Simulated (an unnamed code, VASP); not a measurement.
## Sn: VASP beside the unnamed code

```
Sn
1.0
     2.87610    0.00000    0.00000
     0.00000    2.87610    0.00000
     0.00000    0.00000    2.87610
Sn
1
Direct
  0.00000 0.00000 0.00000
```

Alike in both runs: task single point; functional LDA; k mesh 12 × 12 × 12; occupations fermi-dirac, width 0.1 eV; no spin polarisation.

|  | VASP | unnamed code |
| --- | --- | --- |
| version | VASP 6.6.1 | unnamed code |
| potentials or method | VASP PAW LDA potentials, release 64 (Sn_d), cutoff 520 eV | plane waves (420 eV) with PAW, scalar-relativistic |
| valence electrons in the cell | 14 | 14 |

The unnamed code gave:

* pressure (GPa): 10.5

**Question.** Which values does VASP return?

**Answer.** Pressure (GPa): 10.7.

LDA's correlation is that of Perdew and Zunger in VASP and of Perdew and Wang (1992) in the unnamed code.

How long it took:

|  | VASP | unnamed code |
| --- | --- | --- |
| wall time | not given | 1.2 s |
| run on | 1 core | 2 threads |
| processor | Intel Xeon 8259CL | Arm Neoverse V2 |
| launch command | `mpirun -np 1 vasp_std > vasp.out` | `dft run input.yaml --threads 2 --pin off --max-ram 5120MiB --backend cpu --events-out ev --progress --plain --runs-dir out` |

Each time is that of a single run on a shared host, so it is rough. A run may also have computed things that aren't shown. The unnamed code was a development build. These times show the scale of the cost.
